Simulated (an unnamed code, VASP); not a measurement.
**One calculation of Ti, two programs**

Contents of POSCAR:

```
Ti
1.0
    4.5223414941      0.0000000000      0.0000000000
   -2.2611707471      3.9164626185      0.0000000000
    0.0000000000      0.0000000000      2.7963172996
Ti
3
Direct
    0.0000000000      0.0000000000      0.0000000000
    0.3333333333      0.6666666667      0.5000000000
    0.6666666667      0.3333333333      0.5000000000
```

The input INCAR.step1:

```
PREC = Accurate
ENCUT = 520
ISMEAR = 0
SIGMA = 0.1
LREAL = F
LASPH = T
NELM = 100
NBANDS = 25
GGA = PE
ALGO = Normal
EDIFF = 1E-4
LWAVE = T
LCHARG = F
```

The input INCAR.step2:

```
PREC = Accurate
ENCUT = 520
EDIFF = 1E-6
ISMEAR = 0
SIGMA = 0.1
LREAL = F
LASPH = T
NELM = 100
ALGO = Normal
ISIF = 2
LWAVE = F
LCHARG = T
METAGGA = R2SCAN
LMIXTAU = T
LELF = T
LVHAR = T
NBANDS = 25
ISTART = 1
```

The input KPOINTS:

```
regular mesh
0
Gamma
  12 12 18
```

Input for the unnamed code:

```yaml
crystal:
  lattice:
    - [4.5223414941, 0.0, 0.0]
    - [-2.2611707471, 3.9164626185, 0.0]
    - [0.0, 0.0, 2.7963172996]
  atoms:
    - { symbol: Ti, position: [0.0, 0.0, 0.0] }
    - { symbol: Ti, position: [0.3333333333, 0.6666666667, 0.5] }
    - { symbol: Ti, position: [0.6666666667, 0.3333333333, 0.5] }
basis:
  ecutwfc: 500
kpoints:
  mp_grid: { grid: [12, 12, 18] }
hamiltonian:
  xc: r2scan
scf:
  occupations: { method: gaussian, width: 0.1 }
output:
  forces: true
  stress: true
  eigenvalues: true
```

Change from the starting cell: equal strain along all axes, cell held, atoms relaxed: -1.0 %.

Alike in both runs: task single point; functional r2SCAN; k mesh 12 × 12 × 18; occupations gaussian, width 0.1 eV; no spin polarisation.

|  | VASP | unnamed code |
| --- | --- | --- |
| version | VASP 6.6.1 | unnamed code |
| potentials or method | VASP PAW PBE potentials, release 64 (Ti_sv) | scalar-relativistic, plane waves, PAW |
| plane-wave cutoff (eV) | 520 | 500 |
| valence electrons in the cell | 36 | 36 |

VASP gave:

```
gap on the k mesh at the Fermi level (eV)                     : none
pressure (GPa)                                                : 4.2
traceless stress, the component that is largest in VASP (GPa) : 0.16
```

Q: Which values does the unnamed code return?

A: gap on the k mesh at the Fermi level (eV): none; pressure (GPa): 3.8; traceless stress, the component that is largest in VASP (GPa): 0.21.

VASP's potentials were made for PBE, not for r2SCAN. A gap of «none» marks a metal or a gap that the smearing closes.

Time and hardware:

|  | unnamed code | VASP |
| --- | --- | --- |
| wall time | 42 s | not given |
| run on | 1 thread | 1 core |
| processor | Intel Xeon at 2.5 GHz (Skylake/Cascade Lake) | Intel Xeon 8259CL |
| launch command | `dft run input.yaml --threads 1 --pin off --max-ram 2560MiB --backend cpu --events-out ev --progress --plain --runs-dir out` | `mpirun -np 1 vasp_std > vasp.out` |

Each run was timed once on a shared host, so it is rough. A run may also have computed things that aren't shown. The unnamed code was a development build.
